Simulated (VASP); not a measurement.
# YN (Fm-3m) in VASP: further runs

YN is run at these levels: PBEsol, r2SCAN+rVV10; tasks: single point.

All numbers are computed with VASP 6.6.1; they aren't measurements. Logs are shortened: lines on timing, memory, paths and dates and some standing lists are left out, and cuts for length are marked.

### 1 The cell of the first run

It takes space group Fm-3m (No. 225, cubic). Conventional cell: a = 4.857 Å, b = 4.857 Å, c = 4.857 Å, α = 90.00°, β = 90.00°, γ = 90.00°. Y (site symmetry m-3m) has 6 N at 2.43 Å within 3.2 Å. Within 3.2 Å of N (site symmetry m-3m) lie 6 Y at 2.43 Å.

### 2 Single point, PBEsol

INCAR

```
PREC = Accurate
ENCUT = 600
EDIFF = 1E-6
ISMEAR = -1
SIGMA = 0.03
LREAL = F
LASPH = T
NELM = 120
ALGO = Normal
ISIF = 2
LWAVE = F
LCHARG = F
GGA = PS
NBANDS = 15
GGA_COMPAT = F
```

KPOINTS

```
Automatic mesh
0
Gamma
  8 8 8
```

POSCAR

```
YN
1.0
    0.0000000000      2.4283383000      2.4283383000
    2.4283383000      0.0000000000      2.4283383000
    2.4283383000      2.4283383000      0.0000000000
Y N
1 1
Direct
    0.0000000000      0.0000000000      0.0000000000
    0.5000000000      0.5000000000      0.5000000000
```

Potentials or basis: VASP PAW PBE potentials, release 64 (Y_sv, N).

Started as:

```
cat potpaw_PBE.64/Y_sv/POTCAR potpaw_PBE.64/N/POTCAR > POTCAR
mpirun -np 1 vasp_std > vasp.out
```

OUTCAR:

```text
PREC = Accurate
   ENCUT = 600
   EDIFF = 1E-6
   ISMEAR = -1
   LREAL = F
   LASPH = T
   NELM = 120
   ISIF = 2
   GGA = PS

 ion  position               nearest neighbor table
   1  0.000  0.000  0.000-   2 2.43   2 2.43   2 2.43   2 2.43   2 2.43   2 2.43
   2  0.500  0.500  0.500-   1 2.43   1 2.43   1 2.43   1 2.43   1 2.43   1 2.43

  LATTYP: Found a face centered cubic cell.
 ALAT       =     4.8566766000

  Lattice vectors:

 A1 = (   0.0000000000,   2.4283383000,   2.4283383000)
 A2 = (   2.4283383000,   0.0000000000,   2.4283383000)
 A3 = (   2.4283383000,   2.4283383000,   0.0000000000)

Analysis of symmetry for initial positions (statically):
=====================================================================
 Subroutine PRICEL returns:
 Original cell was already a primitive cell.

 Routine SETGRP: Setting up the symmetry group for a
 face centered cubic supercell.

 Subroutine GETGRP returns: Found 48 space group operations
 (whereof 48 operations were pure point group operations)
 out of a pool of 48 trial point group operations.

The static configuration has the point symmetry O_h .

Analysis of symmetry for dynamics (positions and initial velocities):
=====================================================================
 Subroutine PRICEL returns:
 Original cell was already a primitive cell.

 Routine SETGRP: Setting up the symmetry group for a
 face centered cubic supercell.

 Subroutine GETGRP returns: Found 48 space group operations
 (whereof 48 operations were pure point group operations)
 out of a pool of 48 trial point group operations.

The dynamic configuration has the point symmetry O_h .

 Subroutine INISYM returns: Found 48 space group operations
 (whereof 48 operations are pure point group operations),
 and found     1 'primitive' translations

----------------------------------------------------------------------------------------

                                     Primitive cell

  volume of cell :      28.6390

  direct lattice vectors                    reciprocal lattice vectors
     0.000000000  2.428338300  2.428338300    -0.205902118  0.205902118  0.205902118
     2.428338300  0.000000000  2.428338300     0.205902118 -0.205902118  0.205902118
     2.428338300  2.428338300  0.000000000     0.205902118  0.205902118 -0.205902118

  length of vectors
     3.434188958  3.434188958  3.434188958     0.356632930  0.356632930  0.356632930

  position of ions in fractional coordinates (direct lattice)
     0.000000000  0.000000000  0.000000000
     0.500000000  0.500000000  0.500000000

  ion indices of the primitive-cell ions
   primitive index   ion index
                 1           1
                 2           2

----------------------------------------------------------------------------------------

 KPOINTS: Automatic mesh

Automatic generation of k-mesh.
 Grid dimensions read from file:
 generate k-points for:    8    8    8

 Generating k-lattice:

  Cartesian coordinates                     Fractional coordinates (reciprocal lattice)
    -0.025737765  0.025737765  0.025737765     0.125000000  0.000000000  0.000000000
     0.025737765 -0.025737765  0.025737765     0.000000000  0.125000000  0.000000000
     0.025737765  0.025737765 -0.025737765     0.000000000  0.000000000  0.125000000

  Length of vectors
     0.044579116  0.044579116  0.044579116

  Shift w.r.t. Gamma in fractional coordinates (k-lattice)
     0.000000000  0.000000000  0.000000000

 Subroutine IBZKPT returns following result:
 ===========================================

 Found     29 irreducible k-points:

 Following reciprocal coordinates:
            Coordinates               Weight
  0.000000  0.000000  0.000000      1.000000
  0.125000  0.000000  0.000000      8.000000
  0.250000  0.000000  0.000000      8.000000
  0.375000  0.000000  0.000000      8.000000
  0.500000  0.000000  0.000000      4.000000
  0.125000  0.125000  0.000000      6.000000
[... 16 lines left out ...]
  0.500000  0.250000  0.125000     48.000000
 -0.375000  0.250000  0.125000     24.000000
 [... further k-points ...]
   k-points           NKPTS =     29   k-points in BZ     NKDIM =     29   number of bands    NBANDS=     15
   number of dos      NEDOS =    301   number of ions     NIONS =      2
   total plane-waves  NPLWV =  21952
   dimension x,y,z NGX =    28 NGY =   28 NGZ =   28
   dimension x,y,z NGXF=    56 NGYF=   56 NGZF=   56
   ions per type =               1   1
   NGX,Y,Z   is equivalent  to a cutoff of  13.55, 13.55, 13.55 a.u.
   NGXF,Y,Z  is equivalent  to a cutoff of  27.11, 27.11, 27.11 a.u.
 SYSTEM =  unknown system
   PREC   = accura    normal or accurate (medium, high low for compatibility)
   ISTART =      0    job   : 0-new  1-cont  2-samecut
   ICHARG =      2    charge: 1-file 2-atom 10-const
   ISPIN  =      1    spin polarized calculation?
   LNONCOLLINEAR =      F non collinear calculations
   LSORBIT =      F    spin-orbit coupling
   LASPH  =      T    aspherical Exc in radial PAW
   ENCUT  =  600.0 eV  44.10 Ry    6.64 a.u.   6.86  6.86  6.86*2*pi/ulx,y,z
   NELM   =    120;   NELMIN=  2; NELMDL= -5     # of ELM steps
   EDIFF  = 0.1E-05   stopping-criterion for ELM
   LREAL  =      F    real-space projection
   EDIFFG = 0.1E-04   stopping-criterion for IOM
   NSW    =      0    number of steps for IOM
   IBRION =     -1    ionic relax: 0-MD 1-quasi-New 2-CG
   NFREE  =      0    steps in history (QN), initial steepest desc. (CG)
   ISIF   =      2    stress and relaxation
   ISYM   =      2    0-nonsym 1-usesym 2-fastsym
   POTIM  = 0.5000    time-step for ionic-motion
   TEBEG  =    0.0;   TEEND  =   0.0 temperature during run
   PSTRESS=    0.0 pullay stress
   NELECT =      16.0000    total number of electrons
   NUPDOWN=      -1.0000    fix difference up-down
   EMIN   =  10.00;   EMAX   =-10.00  energy-range for DOS
   EFERMI =   0.00;   METHOD = LEGACY
   ISMEAR =    -1;   SIGMA  =   0.03  broadening in eV -4-tet -1-fermi 0-gaus
   EFERMI_NEDOS =   21; number of points for ismear=-14 and -15
   IALGO  =     38    algorithm
   IMIX   =      4    mixing-type and parameters
     AMIX     =   0.40;   BMIX     =  1.00
     AMIX_MAG =   1.60;   BMIX_MAG =  1.00
  volume/ion in A,a.u.               =      14.32        96.63
  Fermi-wavevector in a.u.,A,eV,Ry     =   1.348328  2.547971 24.735243  1.817989
  Thomas-Fermi vector in A             =   2.476006
   LORBIT       =      0    0 simple, 1 ext, 2 COOP (PROOUT), +10 PAW based schemes
   GGA     = PS    functional components
   LHFCALC =     F    Hartree Fock is set to
   AEXX    =    0.0000 exact exchange contribution
   IVDW    =     0    specifies the selected vdW correction
   LEPSILON=     F    determine dielectric tensor
   LRPA    =     F    only Hartree local field effects (RPA)
 non-spin polarized calculation
  energy-cutoff  :      600.00
  volume of cell :       28.64
 maximum number of plane-waves:       982
   NGX = 13   NGY = 13   NGZ = 13

 number of electron      16.0000001 magnetization

 Free energy of the ion-electron system (eV)
  ---------------------------------------------------
  ext. energy  EPLUGINS =         0.00000000
  ---------------------------------------------------
  free energy    TOTEN  =       -19.13063714 eV

  energy without entropy =      -19.13025195  energy(sigma->0) =      -19.13044454

 E-fermi :   4.1626     XC(G=0): -11.5426

 val. band max:        4.1273834173   @ k =   0.0000   0.0000   0.0000
 cond. band min:       4.1977238581   @ k =   0.5000   0.5000   0.0000
 fundamental gap:      0.0703404408
 Fermi energy:         4.1625627955

 k-point     1 :       0.0000    0.0000    0.0000
  band No.  band energies     occupation
      1     -36.4814      2.00000
      2     -16.1320      2.00000
      3     -16.1320      2.00000
      4     -16.1320      2.00000
      5      -8.7906      2.00000
      6       4.1274      1.52725
      7       4.1274      1.52725
      8       4.1274      1.52725
      9       7.2488      0.00000
     10       7.2488      0.00000
     11       7.2488      0.00000
     12       8.3823      0.00000
     13       9.3066      0.00000
     14       9.3066      0.00000
     15      14.8855      0.00000

 k-point     2 :       0.1250    0.0000    0.0000
  band No.  band energies     occupation
      1     -36.4621      2.00000
      2     -16.3412      2.00000
      3     -16.1455      2.00000
      4     -16.1455      2.00000
      5      -8.5018      2.00000
      6       3.1969      2.00000
      7       3.6085      2.00000
      8       3.6085      2.00000
      9       7.3632      0.00000
     10       7.6366      0.00000
     11       7.6366      0.00000
     12       9.2466      0.00000
     13      10.0974      0.00000
     14      10.0974      0.00000
     15      15.9071      0.00000

 k-point     3 :       0.2500    0.0000    0.0000
  band No.  band energies     occupation
      1     -36.4151      2.00000
      2     -16.7995      2.00000
      3     -16.1776      2.00000
      4     -16.1776      2.00000
      5      -7.8323      2.00000
      6       1.6331      2.00000
      7       2.7098      2.00000
      8       2.7098      2.00000
      9       7.7876      0.00000
     10       8.6338      0.00000
     11       8.6338      0.00000
     12      10.7931      0.00000
     13      11.8205      0.00000
     14      11.8205      0.00000
     15      17.9199      0.00000
[... 343 lines left out ...]
 k-point    23 :       0.5000    0.2500    0.1250
  band No.  band energies     occupation
      1     -36.3423      2.00000
      2     -17.0700      2.00000
      3     -16.4845      2.00000
      4     -16.2895      2.00000
      5      -7.4666      2.00000
      6       0.9603      2.00000
      7       2.1774      2.00000
      8       2.6085      2.00000
      9       7.4605      0.00000
     10      10.1872      0.00000
     11      10.6100      0.00000
     12      11.4889      0.00000
     13      13.3858      0.00000
     14      14.8052      0.00000
     15      17.3692      0.00000

 k-point    24 :      -0.3750    0.2500    0.1250
  band No.  band energies     occupation
      1     -36.3264      2.00000
      2     -17.1551      2.00000
      3     -16.5101      2.00000
      4     -16.3240      2.00000
      5      -7.3688      2.00000
      6       0.8485      2.00000
      7       2.2199      2.00000
      8       2.2368      2.00000
      9       8.6575      0.00000
     10       8.9974      0.00000
     11      11.1381      0.00000
     12      12.3937      0.00000
     13      13.9627      0.00000
     14      15.1983      0.00000
     15      16.8864      0.00000

 [... further k-points ...]
[... 5 lines left out ...]
  --------------------------------------------------------------------------------------
  -------------------------------------------------------------------------------------
  Total       -0.0422984     -0.0422984     -0.0422984      0.0000000      0.0000000      0.0000000
  in kB       -2.3663380     -2.3663380     -2.3663380      0.0000000      0.0000000      0.0000000
  external PRESSURE =      -2.3663380 kB  Pullay stress =       0.0000000 kB

 VOLUME and BASIS-vectors are now :
 -----------------------------------------------------------------------------
  energy-cutoff  :      600.00
  volume of cell :       28.64
      direct lattice vectors                 reciprocal lattice vectors
     0.000000000  2.428338300  2.428338300    -0.205902118  0.205902118  0.205902118
     2.428338300  0.000000000  2.428338300     0.205902118 -0.205902118  0.205902118
     2.428338300  2.428338300  0.000000000     0.205902118  0.205902118 -0.205902118

 POSITION                                       TOTAL-FORCE (eV/Angst)
 -----------------------------------------------------------------------------------
      0.00000      0.00000      0.00000         0.000000      0.000000      0.000000
      2.42834      2.42834      2.42834        -0.000000     -0.000000     -0.000000
 -----------------------------------------------------------------------------------
    total drift:                                0.000000      0.000000      0.000000

  FREE ENERGIE OF THE ION-ELECTRON SYSTEM (eV)
  ---------------------------------------------------
  free  energy   TOTEN  =       -19.1306371354 eV

  energy  without entropy=      -19.1302519472  energy(sigma->0) =      -19.13044454
```

Run time: 19 s. Hardware: 1 thread of Intel Xeon Platinum 8259CL at 2.50GHz (Skylake/Cascade Lake), shared host; peak memory 0.18 GiB.

Results:

| Quantity | Value |
| --- | --- |
| Free energy | -19.1306 eV |
| Pressure | -0.2 GPa |
| Band gap on the k mesh | 0.07 eV (least direct gap 0.44 eV) |

Caveat: the structure was generated, so it needn't be the stable form of YN; semilocal functionals underestimate gaps, and a narrow one can read as zero; the PAW data sets were made with another functional, which shifts forces and pressure a little. A k mesh can miss the band edges.

### 3 Single point, r2SCAN+rVV10

This run uses another cell than the first one, of 14.57 Å³/atom.

POSCAR

```
YN
1.0
    0.0000000000      2.4423574471      2.4423574471
    2.4423574471      0.0000000000      2.4423574471
    2.4423574471      2.4423574471      0.0000000000
Y N
1 1
Direct
    0.0000000000      0.0000000000      0.0000000000
    0.5000000000      0.5000000000      0.5000000000
```

INCAR.step1

```
PREC = Accurate
ENCUT = 660
ISMEAR = -1
SIGMA = 0.03
LREAL = False
LASPH = True
NELM = 120
NBANDS = 15
GGA = PE
ALGO = Normal
EDIFF = 1E-5
LWAVE = True
LCHARG = False
GGA_COMPAT = False
```

INCAR.step2

```
PREC = Accurate
ENCUT = 660
EDIFF = 1E-6
ISMEAR = -1
SIGMA = 0.03
LREAL = False
LASPH = True
NELM = 120
ALGO = Normal
ISIF = 2
LWAVE = False
LCHARG = True
METAGGA = R2SCAN
LMIXTAU = True
LUSE_VDW = True
IVDW_NL = 2
BPARAM = 11.95
CPARAM = 0.0093
LELF = True
LVHAR = True
NBANDS = 15
ISTART = 1
GGA_COMPAT = False
```

KPOINTS

```
regular mesh
0
Gamma
  8 8 8
```

Potentials or basis: VASP PAW PBE potentials, release 64 (Y_sv, N).

Started as:

```
cat potpaw_PBE.64/Y_sv/POTCAR potpaw_PBE.64/N/POTCAR > POTCAR
cp INCAR.step1 INCAR
mpirun -np 1 vasp_std > vasp.out
cp INCAR.step2 INCAR
mpirun -np 1 vasp_std > vasp.out
```

OUTCAR:

```text
PREC = Accurate
   ENCUT = 660
   EDIFF = 1E-6
   ISMEAR = -1
   LREAL = False
   LASPH = True
   NELM = 120
   ISIF = 2
   METAGGA = R2SCAN
   IVDW_NL = 2
   BPARAM = 11.95
   ISTART = 1

 ion  position               nearest neighbor table
   1  0.000  0.000  0.000-   2 2.44   2 2.44   2 2.44   2 2.44   2 2.44   2 2.44
   2  0.500  0.500  0.500-   1 2.44   1 2.44   1 2.44   1 2.44   1 2.44   1 2.44

  LATTYP: Found a face centered cubic cell.
 ALAT       =     4.8847148942

[... 621 lines left out ...]
 [... further k-points ...]

------------------------ aborting loop because EDIFF is reached ----------------------------------------

  FORCE on cell =-STRESS in cart. coord.  units (eV):
  Direction    XX          YY          ZZ          XY          YZ          ZX
  --------------------------------------------------------------------------------------
  -------------------------------------------------------------------------------------
  Total        0.0643454      0.0643454      0.0643454     -0.0000000     -0.0000000     -0.0000000
  in kB        3.5381000      3.5381000      3.5381000     -0.0000000     -0.0000000     -0.0000000
  external PRESSURE =       3.5381000 kB  Pullay stress =       0.0000000 kB

 VOLUME and BASIS-vectors are now :
 -----------------------------------------------------------------------------
  energy-cutoff  :      660.00
  volume of cell :       29.14
      direct lattice vectors                 reciprocal lattice vectors
     0.000000000  2.442357447  2.442357447    -0.204720239  0.204720239  0.204720239
     2.442357447  0.000000000  2.442357447     0.204720239 -0.204720239  0.204720239
     2.442357447  2.442357447  0.000000000     0.204720239  0.204720239 -0.204720239

 POSITION                                       TOTAL-FORCE (eV/Angst)
 -----------------------------------------------------------------------------------
      0.00000      0.00000      0.00000         0.000000      0.000000      0.000000
      2.44236      2.44236      2.44236        -0.000000     -0.000000     -0.000000
 -----------------------------------------------------------------------------------
    total drift:                                0.000000      0.000000      0.000000

  FREE ENERGIE OF THE ION-ELECTRON SYSTEM (eV)
  ---------------------------------------------------
  free  energy   TOTEN  =       -33.1418663144 eV

  energy  without entropy=      -33.1418656500  energy(sigma->0) =      -33.14186598
```

OUTCAR.step1:

```text
PREC = Accurate
   ENCUT = 660
   ISMEAR = -1
   LREAL = False
   LASPH = True
[... 653 lines left out ...]
      0.00000      0.00000      0.00000        -0.000000     -0.000000      0.000000
      2.44236      2.44236      2.44236         0.000000      0.000000     -0.000000
 -----------------------------------------------------------------------------------
    total drift:                                0.000000      0.000000      0.000000

  FREE ENERGIE OF THE ION-ELECTRON SYSTEM (eV)
  ---------------------------------------------------
  free  energy   TOTEN  =       -18.2286421933 eV

  energy  without entropy=      -18.2285130079  energy(sigma->0) =      -18.22857760
```

OSZICAR.step1:

```text
N       E                     dE             d eps       ncg     rms          rms(c)
DAV:   1     0.628980342923E+02    0.62898E+02   -0.95312E+03   870   0.128E+03
DAV:   2    -0.182309465331E+02   -0.81129E+02   -0.74006E+02  1164   0.271E+02
DAV:   3    -0.218512379044E+02   -0.36203E+01   -0.35971E+01  1126   0.492E+01
DAV:   4    -0.219268283649E+02   -0.75590E-01   -0.75542E-01  1012   0.665E+00
DAV:   5    -0.219280530897E+02   -0.12247E-02   -0.12247E-02  1096   0.759E-01    0.311E+01
DAV:   6    -0.184829914307E+02    0.34451E+01   -0.88141E+00  1024   0.262E+01    0.329E+01
DAV:   7    -0.182564304977E+02    0.22656E+00   -0.58947E-01  1088   0.677E+00    0.240E+01
DAV:   8    -0.182577033181E+02   -0.12728E-02   -0.27456E-01  1317   0.484E+00    0.113E+01
DAV:   9    -0.182280751873E+02    0.29628E-01   -0.44835E-02  1201   0.216E+00    0.174E+00
DAV:  10    -0.182286283821E+02   -0.55319E-03   -0.47660E-03   933   0.626E-01    0.433E-01
DAV:  11    -0.182286510785E+02   -0.22696E-04   -0.22683E-04  1125   0.144E-01    0.317E-01
DAV:  12    -0.182286421933E+02    0.88852E-05   -0.14115E-05   924   0.385E-02
   1 F= -.18228642E+02 E0= -.18228578E+02  d E =-.129185E-03
```

It took 2.4 min on 1 thread of Intel Xeon Platinum 8259CL at 2.50GHz (Skylake/Cascade Lake), shared host; peak memory 0.29 GiB.

What came out:

* Free energy: -33.1419 eV
* Pressure: 0.4 GPa
* Band gap on the k mesh: 0.56 eV (least direct gap 0.96 eV)

Caveat: the structure was generated, so it needn't be the stable form of YN; semilocal functionals underestimate gaps, and a narrow one can read as zero; the PAW data sets were made with another functional, which shifts forces and pressure a little.

(Part 1 of 2 ends here.)
